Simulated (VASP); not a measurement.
# TiAl (P4/mmm) in VASP: further runs

TiAl is run at these levels: r2SCAN; tasks: single point.

Program: VASP 6.6.1. These are calculated values, not measurements. Logs are shortened: lines on timing, memory, paths and dates and some standing lists are left out, and cuts for length are marked.

### Step 1. The cell of the first run

Symmetry: P4/mmm, No. 123, tetragonal system. Conventional cell: a = 2.812 Å, b = 2.812 Å, c = 4.063 Å, α = 90.00°, β = 90.00°, γ = 90.00°. Within 3.7 Å of Ti (site symmetry 4/mmm) lie 4 Ti at 2.81 Å and 8 Al at 2.84 Å. Al (site symmetry 4/mmm) has 4 Al at 2.81 Å and 8 Ti at 2.84 Å within 3.7 Å.

### Step 2. Single point, r2SCAN

POSCAR

```
TiAl
1.0
    2.8116666330      0.0000000000      0.0000000000
    0.0000000000      2.8116666330      0.0000000000
    0.0000000000      0.0000000000      4.0627902899
Ti Al
1 1
Direct
    0.5000000000      0.5000000000      0.5000000000
    0.0000000000      0.0000000000      0.0000000000
```

INCAR.step1

```
PREC = Accurate ; ENCUT = 550
ISMEAR = 0 ; SIGMA = 0.1
LREAL = False ; LASPH = True
NELM = 120 ; NBANDS = 14
GGA = PE ; ALGO = Normal
EDIFF = 1E-5 ; LWAVE = True
LCHARG = False ; GGA_COMPAT = False
```

INCAR.step2

```
PREC = Accurate ; ENCUT = 550
EDIFF = 1E-6 ; ISMEAR = 0
SIGMA = 0.1 ; LREAL = False
LASPH = True ; NELM = 120
ALGO = Normal ; ISIF = 2
LWAVE = False ; LCHARG = True
METAGGA = R2SCAN ; LMIXTAU = True
LELF = True ; LVHAR = True
NBANDS = 14 ; ISTART = 1
GGA_COMPAT = False
```

KPOINTS

```
regular mesh
0
Gamma
  20 20 14
```

Potentials or basis: VASP PAW PBE potentials, release 64 (Ti_sv, Al).

On the command line:

```bash
> cat potpaw_PBE.64/Ti_sv/POTCAR potpaw_PBE.64/Al/POTCAR > POTCAR
> cp INCAR.step1 INCAR
> mpirun -np 1 vasp_std > vasp.out
> cp INCAR.step2 INCAR
> mpirun -np 1 vasp_std > vasp.out
```

OUTCAR:

```text
PREC = Accurate
   ENCUT = 550
   EDIFF = 1E-6
   ISMEAR = 0
   LREAL = False
   LASPH = True
   NELM = 120
   ISIF = 2
   METAGGA = R2SCAN
   ISTART = 1

 ion  position               nearest neighbor table
   1  0.500  0.500  0.500-   2 2.84   2 2.84   2 2.84   2 2.84   2 2.84   2 2.84   2 2.84   2 2.84

   2  0.000  0.000  0.000-   1 2.84   1 2.84   1 2.84   1 2.84   1 2.84   1 2.84   1 2.84   1 2.84

  LATTYP: Found a simple tetragonal cell.
 ALAT       =     2.8116666330
 C/A-ratio  =     1.4449758169

  Lattice vectors:

 A1 = (   2.8116666330,   0.0000000000,   0.0000000000)
 A2 = (   0.0000000000,   2.8116666330,   0.0000000000)
 A3 = (   0.0000000000,   0.0000000000,   4.0627902899)

Analysis of symmetry for initial positions (statically):
=====================================================================
 Subroutine PRICEL returns:
 Original cell was already a primitive cell.

 Routine SETGRP: Setting up the symmetry group for a
 simple tetragonal supercell.

 Subroutine GETGRP returns: Found 16 space group operations
 (whereof 16 operations were pure point group operations)
 out of a pool of 16 trial point group operations.

The static configuration has the point symmetry D_4h.

Analysis of symmetry for dynamics (positions and initial velocities):
=====================================================================
 Subroutine PRICEL returns:
 Original cell was already a primitive cell.

 Routine SETGRP: Setting up the symmetry group for a
 simple tetragonal supercell.

 Subroutine GETGRP returns: Found 16 space group operations
 (whereof 16 operations were pure point group operations)
 out of a pool of 16 trial point group operations.

The dynamic configuration has the point symmetry D_4h.

 Subroutine INISYM returns: Found 16 space group operations
 (whereof 16 operations are pure point group operations),
 and found     1 'primitive' translations

----------------------------------------------------------------------------------------

                                     Primitive cell

  volume of cell :      32.1183

  direct lattice vectors                    reciprocal lattice vectors
     2.811666633  0.000000000  0.000000000     0.355660941  0.000000000  0.000000000
     0.000000000  2.811666633  0.000000000     0.000000000  0.355660941  0.000000000
     0.000000000  0.000000000  4.062790290     0.000000000  0.000000000  0.246136258

  length of vectors
     2.811666633  2.811666633  4.062790290     0.355660941  0.355660941  0.246136258

  position of ions in fractional coordinates (direct lattice)
     0.500000000  0.500000000  0.500000000
     0.000000000  0.000000000  0.000000000

  ion indices of the primitive-cell ions
   primitive index   ion index
                 1           1
                 2           2

----------------------------------------------------------------------------------------

 KPOINTS: regular mesh

Automatic generation of k-mesh.
 Grid dimensions read from file:
 generate k-points for:   20   20   14

 Generating k-lattice:

  Cartesian coordinates                     Fractional coordinates (reciprocal lattice)
     0.017783047  0.000000000  0.000000000     0.050000000  0.000000000  0.000000000
     0.000000000  0.017783047  0.000000000     0.000000000  0.050000000  0.000000000
     0.000000000  0.000000000  0.017581161     0.000000000  0.000000000  0.071428571

  Length of vectors
     0.017783047  0.017783047  0.017581161

  Shift w.r.t. Gamma in fractional coordinates (k-lattice)
     0.000000000  0.000000000  0.000000000

 Subroutine IBZKPT returns following result:
 ===========================================

 Found    528 irreducible k-points:

 Following reciprocal coordinates:
            Coordinates               Weight
  0.000000  0.000000  0.000000      1.000000
  0.050000  0.000000  0.000000      4.000000
  0.100000  0.000000  0.000000      4.000000
  0.150000  0.000000  0.000000      4.000000
  0.200000  0.000000  0.000000      4.000000
  0.250000  0.000000  0.000000      4.000000
[... 16 lines left out ...]
  0.150000  0.100000  0.000000      8.000000
  0.200000  0.100000  0.000000      8.000000
 [... further k-points ...]
   k-points           NKPTS =    528   k-points in BZ     NKDIM =    528   number of bands    NBANDS=     14
   number of dos      NEDOS =    301   number of ions     NIONS =      2
   total plane-waves  NPLWV =  18432
   dimension x,y,z NGX =    24 NGY =   24 NGZ =   32
   dimension x,y,z NGXF=    48 NGYF=   48 NGZF=   64
   ions per type =               1   1
   NGX,Y,Z   is equivalent  to a cutoff of  14.19, 14.19, 13.09 a.u.
   NGXF,Y,Z  is equivalent  to a cutoff of  28.38, 28.38, 26.19 a.u.
 SYSTEM =  unknown system
   PREC   = accura    normal or accurate (medium, high low for compatibility)
   ISTART =      1    job   : 0-new  1-cont  2-samecut
   ICHARG =      0    charge: 1-file 2-atom 10-const
   ISPIN  =      1    spin polarized calculation?
   LNONCOLLINEAR =      F non collinear calculations
   LSORBIT =      F    spin-orbit coupling
   LASPH  =      T    aspherical Exc in radial PAW
   ENCUT  =  550.0 eV  40.42 Ry    6.36 a.u.   5.38  5.38  7.77*2*pi/ulx,y,z
   NELM   =    120;   NELMIN=  2; NELMDL=  0     # of ELM steps
   EDIFF  = 0.1E-05   stopping-criterion for ELM
   LREAL  =      F    real-space projection
   EDIFFG = 0.1E-04   stopping-criterion for IOM
   NSW    =      0    number of steps for IOM
   IBRION =     -1    ionic relax: 0-MD 1-quasi-New 2-CG
   NFREE  =      0    steps in history (QN), initial steepest desc. (CG)
   ISIF   =      2    stress and relaxation
   ISYM   =      2    0-nonsym 1-usesym 2-fastsym
   POTIM  = 0.5000    time-step for ionic-motion
   TEBEG  =    0.0;   TEEND  =   0.0 temperature during run
   PSTRESS=    0.0 pullay stress
   NELECT =      15.0000    total number of electrons
   NUPDOWN=      -1.0000    fix difference up-down
   EMIN   =  10.00;   EMAX   =-10.00  energy-range for DOS
   EFERMI =   0.00;   METHOD = LEGACY
   ISMEAR =     0;   SIGMA  =   0.10  broadening in eV -4-tet -1-fermi 0-gaus
   EFERMI_NEDOS =   21; number of points for ismear=-14 and -15
   IALGO  =     38    algorithm
   IMIX   =      4    mixing-type and parameters
     AMIX     =   0.40;   BMIX     =  1.00
     AMIX_MAG =   1.60;   BMIX_MAG =  1.00
  volume/ion in A,a.u.               =      16.06       108.37
  Fermi-wavevector in a.u.,A,eV,Ry     =   1.270149  2.400233 21.949976  1.613278
  Thomas-Fermi vector in A             =   2.403152
   LORBIT       =      0    0 simple, 1 ext, 2 COOP (PROOUT), +10 PAW based schemes
   METAGGA = R2SCAN    functional components
   LHFCALC =     F    Hartree Fock is set to
   AEXX    =    0.0000 exact exchange contribution
   IVDW    =     0    specifies the selected vdW correction
   LEPSILON=     F    determine dielectric tensor
   LRPA    =     F    only Hartree local field effects (RPA)
 non-spin polarized calculation
 Gauss-broadening in eV      SIGMA  =   0.10
  energy-cutoff  :      550.00
  volume of cell :       32.12
 maximum number of plane-waves:       959
 NGX is ok and might be reduce to    24

 number of electron      14.9999999 magnetization

 Free energy of the ion-electron system (eV)
  ---------------------------------------------------
  ext. energy  EPLUGINS =         0.00000000
  ---------------------------------------------------
  free energy    TOTEN  =       -20.59594113 eV

  energy without entropy =      -20.58847326  energy(sigma->0) =      -20.59220719

 E-fermi :   8.4358     XC(G=0): -11.8938

 val. band max:        8.4350038174   @ k =   0.3000   0.2000   0.1429
 cond. band min:       8.4372620261   @ k =   0.3500   0.2500   0.0714
 fundamental gap:      0.0022582088
 Fermi energy:         8.4357502749

 k-point     1 :       0.0000    0.0000    0.0000
  band No.  band energies     occupation
      1     -50.5084      2.00000
      2     -25.8827      2.00000
      3     -25.3911      2.00000
      4     -25.3911      2.00000
      5      -1.1987      2.00000
      6       6.4456      2.00000
      7       7.4657      2.00000
      8       7.9165      2.00000
      9      10.8269      0.00000
     10      10.8269      0.00000
     11      12.1753      0.00000
     12      15.0327      0.00000
     13      17.4294      0.00000
     14      17.4294      0.00000

 k-point     2 :       0.0500    0.0000    0.0000
  band No.  band energies     occupation
      1     -50.5069      2.00000
      2     -25.8812      2.00000
      3     -25.4042      2.00000
      4     -25.3900      2.00000
      5      -1.1461      2.00000
      6       6.4887      2.00000
      7       7.4862      2.00000
      8       7.8771      2.00000
      9      10.8357      0.00000
     10      10.8765      0.00000
     11      12.1224      0.00000
     12      15.0308      0.00000
     13      16.4427      0.00000
     14      17.4985      0.00000

 k-point     3 :       0.1000    0.0000    0.0000
  band No.  band energies     occupation
      1     -50.5023      2.00000
      2     -25.8766      2.00000
      3     -25.4423      2.00000
      4     -25.3868      2.00000
      5      -0.9893      2.00000
      6       6.6123      2.00000
      7       7.5400      2.00000
      8       7.7668      2.00000
      9      10.8616      0.00000
     10      11.0205      0.00000
     11      11.9746      0.00000
     12      15.0037      0.00000
     13      15.2172      0.00000
     14      17.6980      0.00000
[... 324 lines left out ...]
 k-point    23 :       0.1500    0.1000    0.0000
  band No.  band energies     occupation
      1     -50.4891      2.00000
      2     -25.8636      2.00000
      3     -25.4966      2.00000
      4     -25.4322      2.00000
      5      -0.5250      2.00000
      6       6.9480      2.00000
      7       7.5740      2.00000
      8       7.7034      2.00000
      9      10.4405      0.00000
     10      11.5002      0.00000
     11      11.8329      0.00000
     12      13.9944      0.00000
     13      15.0528      0.00000
     14      16.3512      0.00000

 k-point    24 :       0.2000    0.1000    0.0000
  band No.  band energies     occupation
      1     -50.4801      2.00000
      2     -25.8548      2.00000
      3     -25.5699      2.00000
      4     -25.4256      2.00000
      5      -0.1700      2.00000
      6       7.1484      2.00000
      7       7.4335      2.00000
      8       7.7371      2.00000
      9      10.3993      0.00000
     10      11.2340      0.00000
     11      12.1831      0.00000
     12      13.0874      0.00000
     13      15.0662      0.00000
     14      16.5938      0.00000

 [... further k-points ...]

------------------------ aborting loop because EDIFF is reached ----------------------------------------

  FORCE on cell =-STRESS in cart. coord.  units (eV):
  Direction    XX          YY          ZZ          XY          YZ          ZX
  --------------------------------------------------------------------------------------
  -------------------------------------------------------------------------------------
  Total        0.0225824      0.0225824      0.0180944      0.0000000      0.0000000      0.0000000
  in kB        1.1264947      1.1264947      0.9026164      0.0000000      0.0000000      0.0000000
  external PRESSURE =       1.0518686 kB  Pullay stress =       0.0000000 kB

 VOLUME and BASIS-vectors are now :
 -----------------------------------------------------------------------------
  energy-cutoff  :      550.00
  volume of cell :       32.12
      direct lattice vectors                 reciprocal lattice vectors
     2.811666633  0.000000000  0.000000000     0.355660941  0.000000000  0.000000000
     0.000000000  2.811666633  0.000000000     0.000000000  0.355660941  0.000000000
     0.000000000  0.000000000  4.062790290     0.000000000  0.000000000  0.246136258

 POSITION                                       TOTAL-FORCE (eV/Angst)
 -----------------------------------------------------------------------------------
      1.40583      1.40583      2.03140         0.000000      0.000000      0.000000
      0.00000      0.00000      0.00000         0.000000      0.000000      0.000000
 -----------------------------------------------------------------------------------
    total drift:                                0.000000      0.000000     -0.000000

  FREE ENERGIE OF THE ION-ELECTRON SYSTEM (eV)
  ---------------------------------------------------
  free  energy   TOTEN  =       -20.5959411293 eV

  energy  without entropy=      -20.5884732599  energy(sigma->0) =      -20.59220719
```

It took 15 min on 1 thread of Oxide Virtual Turin-like, shared host; peak memory 0.34 GiB.

What came out:

```
Free energy            : -20.5959 eV
Pressure               : 0.1 GPa
Band gap on the k mesh : zero (an odd number of electrons rules out a gap without spin polarisation)
```

Caveat: the PAW data sets were made with another functional, which shifts forces and pressure a little.

### Step 3. Single point, r2SCAN

POSCAR

```
TiAl
1.0
    2.8140704874      0.0000000000      0.0000000000
    0.0000000000      2.8140704874      0.0000000000
    0.0000000000      0.0000000000      4.0622034493
Ti Al
1 1
Direct
    0.5000000000      0.5000000000      0.5000000000
    0.0000000000      0.0000000000      0.0000000000
```

INCAR.step1

```
SYSTEM = TiAl
  PREC = Accurate
  ENCUT = 550
  ISMEAR = -1
  SIGMA = 0.15
  LREAL = .False.
  LASPH = .True.
  NELM = 120
  NBANDS = 14
  GGA = PE
  ALGO = Normal
  EDIFF = 1E-5
  LWAVE = .True.
  LCHARG = .False.
  GGA_COMPAT = .False.
```

INCAR.step2

```
SYSTEM = TiAl
  PREC = Accurate
  ENCUT = 550
  EDIFF = 1E-6
  ISMEAR = -1
  SIGMA = 0.15
  LREAL = .False.
  LASPH = .True.
  NELM = 120
  ALGO = Normal
  ISIF = 2
  LWAVE = .False.
  LCHARG = .False.
  METAGGA = R2SCAN
  LMIXTAU = .True.
  NBANDS = 14
  ISTART = 1
  GGA_COMPAT = .False.
```

KPOINTS

```
Automatic mesh
0
Gamma
  20 20 14
  0 0 0
```

Potentials or basis: VASP PAW PBE potentials, release 64 (Ti_sv, Al).

On the command line:

```bash
> cat potpaw_PBE.64/Ti_sv/POTCAR potpaw_PBE.64/Al/POTCAR > POTCAR
> cp INCAR.step1 INCAR
> mpirun -np 1 vasp_std > vasp.out
> cp INCAR.step2 INCAR
> mpirun -np 1 vasp_std > vasp.out
```

Run time: 15 min. Hardware: 1 thread of Oxide Virtual Turin-like, shared host; peak memory 0.34 GiB.

It converged, with:

| Quantity | Value |
| --- | --- |
| Free energy | -20.6506 eV |
| Pressure | 0.1 GPa |
| Band gap on the k mesh | zero (an odd number of electrons rules out a gap without spin polarisation) |

Levels at points of the mesh, in eV from the Fermi level:
| k point | band 4 | band 5 | band 6 | band 7 | band 8 | band 9 | band 10 | band 11 | band 12 | band 13 |
| --- | --- | --- | --- | --- | --- | --- | --- | --- | --- | --- |
| (0.00, 0.00, 0.00) | -33.87 | -9.65 | -2.01 | -1.00 | -0.54 | 2.36 | 2.36 | 3.69 | 6.57 | 8.94 |
| (0.50, 0.00, 0.00) | -33.82 | -4.91 | -4.86 | -1.83 | -0.28 | 2.04 | 2.74 | 4.56 | 5.26 | 5.53 |
| (0.50, 0.50, 0.00) | -34.22 | -3.32 | -0.60 | -0.60 | -0.43 | -0.21 | -0.21 | 4.35 | 5.60 | 6.31 |
| (0.00, 0.00, 0.50) | -33.86 | -8.11 | -5.69 | -0.81 | 0.76 | 1.99 | 1.99 | 3.70 | 8.25 | 9.70 |
| (0.50, 0.00, 0.50) | -33.82 | -5.18 | -3.30 | -1.41 | -1.33 | 1.56 | 2.09 | 2.50 | 4.14 | 5.95 |
| (0.50, 0.50, 0.50) | -34.23 | -2.64 | -2.44 | -2.44 | 2.14 | 2.38 | 2.65 | 4.26 | 4.26 | 4.36 |

Caveat: the PAW data sets were made with another functional, which shifts forces and pressure a little.
